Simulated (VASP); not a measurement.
Here is a VASP 6.6.1 calculation.

Contents of INCAR:

```
ALGO = Normal
EDIFF = 1E-6
EDIFFG = -0.01
ENCUT = 600
GGA = PE
IBRION = 2
ISIF = 3
ISMEAR = 0
LASPH = True
LCHARG = False
LREAL = False
LWAVE = False
NELM = 80
NSW = 100
PREC = Accurate
SIGMA = 0.1
```

File KPOINTS:

```
k-points
0
Gamma
  6 6 6
```

Contents of POSCAR:

```
Pb3Cl2
1.0
    6.0920834066      0.0000000000      0.0000000000
   -3.0460417033      5.2758989921      0.0000000000
    0.0000000000      0.0000000000      8.3213318444
Pb Cl
3 2
Direct
    0.6695347281      0.6695347281      0.5000000000
    0.3304652719      0.0000000000      0.5000000000
    0.0000000000      0.3304652719      0.5000000000
    0.0000000000      0.0000000000      0.2352911293
    0.0000000000      0.0000000000      0.7647088707
```

Potentials or basis: VASP PAW PBE potentials, release 64 (Pb_d, Cl).

Command:

```bash
$ cat potpaw_PBE.64/Pb_d/POTCAR potpaw_PBE.64/Cl/POTCAR > POTCAR
$ mpirun -np 1 vasp_std > vasp.out
```

Q: What does it give for the band gap on the k mesh?

A: Zero (bands 28 and 29 overlap by 1.59 eV).

Q: What does it give for the relaxed volume?

A: 54.21 Å³/atom.

Q: What does it give for the space group after relaxing (to 0.1 Å)?

A: P-62m (No. 189).

Q: Estimate the relaxed cell.

A: a = 6.003 Å, b = 6.003 Å, c = 8.684 Å, α = 90.00°, β = 90.00°, γ = 120.00°.

The path:
| step | energy change (eV) | largest force (eV/Å) | pressure (GPa) | volume (Å³) |
| --- | --- | --- | --- | --- |
| 1 | 0.0000 | 0.1711 | -0.13 | 267.46 |
| 2 | -0.0211 | 0.1622 | 0.00 | 265.82 |
| 3 | -0.0421 | 0.1604 | 0.24 | 262.85 |
| 4 | -0.0435 | 0.1524 | 0.35 | 261.53 |
| 5 | -0.0559 | 0.1701 | 0.06 | 266.52 |
| 6 | -0.0567 | 0.1706 | -0.03 | 268.04 |
| 7 | -0.0665 | 0.0611 | 0.01 | 269.68 |
| 8 | -0.0681 | 0.0060 | 0.03 | 270.69 |
| 9 | -0.0681 | 0.0109 | -0.04 | 271.53 |
| 10 | -0.0681 | 0.0010 | 0.00 | 271.04 |

Caveat: spin-orbit coupling is left out, which moves the levels of the heavy elements; this functional lacks dispersion, which binds layers or chains, so the pressure and a relaxed spacing across them are unreliable.

The PBE cell relaxation behind this (5 atoms in its input) needed 50 min of wall time on one MPI rank of virtual AMD Turin. The host was shared with other jobs.
